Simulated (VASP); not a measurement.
Here is a VASP 6.6.1 calculation.

Contents of INCAR:

```
SYSTEM = TaN
PREC = Accurate
ENCUT = 600
EDIFF = 1E-6
ISMEAR = 0
SIGMA = 0.05
LREAL = .FALSE.
LASPH = .TRUE.
NELM = 200
ALGO = Normal
ISIF = 2
LWAVE = .FALSE.
LCHARG = .FALSE.
ISPIN = 2
MAGMOM = 0 0
LORBIT = 11
LMAXMIX = 4
LDAU = .TRUE.
LDAUTYPE = 2
LDAUL = 2 -1
LDAUU = 7 0
LDAUJ = 0 0
LDAUPRINT = 1
GGA = CA
NBANDS = 19
GGA_COMPAT = .FALSE.
```

File KPOINTS:

```
regular mesh
0
G
  7 7 7
  0 0 0
```

POSCAR

```
TaN
1.0
    2.9380011100      0.0000000000      0.0000000000
   -1.4690005500      2.5443836000      0.0000000000
    0.0000000000      0.0000000000      2.8830022100
Ta N
1 1
Direct
    0.3333333333      0.6666666667      0.5000000000
    0.0000000000      0.0000000000      0.0000000000
```

Potentials or basis: VASP PAW LDA potentials, release 64 (Ta_pv, N).

Launch:

```bash
$ cat potpaw_LDA.64/Ta_pv/POTCAR potpaw_LDA.64/N/POTCAR > POTCAR
$ mpirun -np 1 vasp_std > vasp.out
```

Task: Predict the net moment.

Result: 0.00 μB per cell.

Task: What does it give for the band gap on the k mesh?

Result: Zero (filled and empty bands touch).

Eigenvalues of the final occupation matrices:
| site | spin | trace | eigenvalues |
| --- | --- | --- | --- |
| site 1 d | 1 | 1.13 | 0.17 0.17 0.25 0.25 0.31 |
| site 1 d | 2 | 1.13 | 0.17 0.17 0.25 0.25 0.31 |

Caveat: spin-orbit coupling is left out, which moves the levels of the heavy elements.

The LDA+U single point behind this (2 atoms in its input) took 14 s of wall time on one MPI rank of Intel Xeon 8481C. The host was shared with other jobs.
